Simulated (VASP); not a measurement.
SiO2: relaxation of shape and atoms at fixed volume with r2SCAN

Crystal: SiO2.

```
CELL_PARAMETERS angstrom
5.00741 0.00000 0.00000
-2.50371 4.33655 0.00000
0.00000 0.00000 5.48574
ATOMIC_POSITIONS crystal
Si 0.50000 0.50000 0.33333
Si 0.00000 0.50000 0.66667
Si 0.50000 0.00000 0.00000
O 0.20820 0.79180 0.83333
O 0.41640 0.20820 0.16667
O 0.20820 0.41640 0.50000
O 0.79180 0.20820 0.83333
O 0.58360 0.79180 0.16667
O 0.79180 0.58360 0.50000
```

```
Program                : VASP 6.6.1
Task                   : relaxation of shape and atoms at fixed volume
Functional             : r2SCAN
Potentials or basis    : VASP PAW PBE potentials, release 64 (Si, O)
Cutoff                 : 660 eV
k mesh                 : 6 × 6 × 4
Occupations            : gaussian, width 0.02 eV
Spin                   : no spin polarisation
Dipole correction      : no
Further INCAR settings : ALGO = Normal; EDIFF = 1e-07; IBRION = 2; EDIFFG = -0.01; NSW = 50; ISIF = 4
```

- Energy gained by relaxing: 1.6 meV/atom
- Ionic steps: 6
- Pressure after relaxing: 4.6 GPa
- Largest force after relaxing: 0.004 eV/Å
- Band gap on the k mesh: 6.41 eV (least direct gap 6.57 eV)

Forces in eV/Å, atoms in the order of the input:
```
Si   0.000  0.000  0.000
Si   0.000  0.000  0.000
Si   0.000  0.000  0.000
O   -0.004  0.002  0.000
O   -0.004 -0.002  0.000
O    0.000 -0.004  0.000
O    0.004 -0.002  0.000
O    0.004  0.002  0.000
O    0.000  0.004  0.000
```

Step by step:
```csv
step,energy change (eV),largest force (eV/Å),pressure (GPa),volume (Å³)
1,0.0000,0.2352,6.03,119.12
2,-0.0115,0.1022,5.23,119.12
3,-0.0142,0.0024,4.62,119.12
4,-0.0142,0.0022,4.65,119.12
5,-0.0144,0.0030,4.63,119.12
6,-0.0147,0.0044,4.60,119.12
```

Final structure:
```cif
data_structure
_symmetry_space_group_name_H-M 'P 1'
_symmetry_Int_Tables_number 1
_cell_length_a 4.9974
_cell_length_b 4.9974
_cell_length_c 5.5076
_cell_angle_alpha 90.000
_cell_angle_beta 90.000
_cell_angle_gamma 120.000
_cell_volume 119.12
loop_
_atom_site_label
_atom_site_type_symbol
_atom_site_fract_x
_atom_site_fract_y
_atom_site_fract_z
_atom_site_occupancy
Si1 Si 0.50000 0.50000 0.33333 1
Si2 Si 0.00000 0.50000 0.66667 1
Si3 Si 0.50000 0.00000 0.00000 1
O1 O 0.20586 0.79414 0.83333 1
O2 O 0.41172 0.20586 0.16667 1
O3 O 0.20586 0.41172 0.50000 1
O4 O 0.79414 0.20586 0.83333 1
O5 O 0.58828 0.79414 0.16667 1
O6 O 0.79414 0.58828 0.50000 1
```

Levels at points of the mesh, in eV from the valence-band top:
```
           k point  band 22  band 23  band 24  band 25  band 26  band 27
(0.00, 0.00, 0.00)    -0.49    -0.49    -0.16     6.41     9.84     9.84
(0.50, 0.00, 0.00)    -1.03    -0.38     0.00     8.52     9.44    10.52
(0.00, 0.00, 0.50)    -0.31     0.00     0.00     8.29     8.29     9.27
(0.50, 0.00, 0.50)    -0.76    -0.70    -0.36     9.71     9.95    10.30
```

Wall time 74 min on 1 thread of Oxide Virtual Turin-like Processor, on a shared host, peak memory 0.31 GiB.

Caveat: the PAW data sets were made with another functional, which shifts forces and pressure a little. A k mesh can miss the band edges.
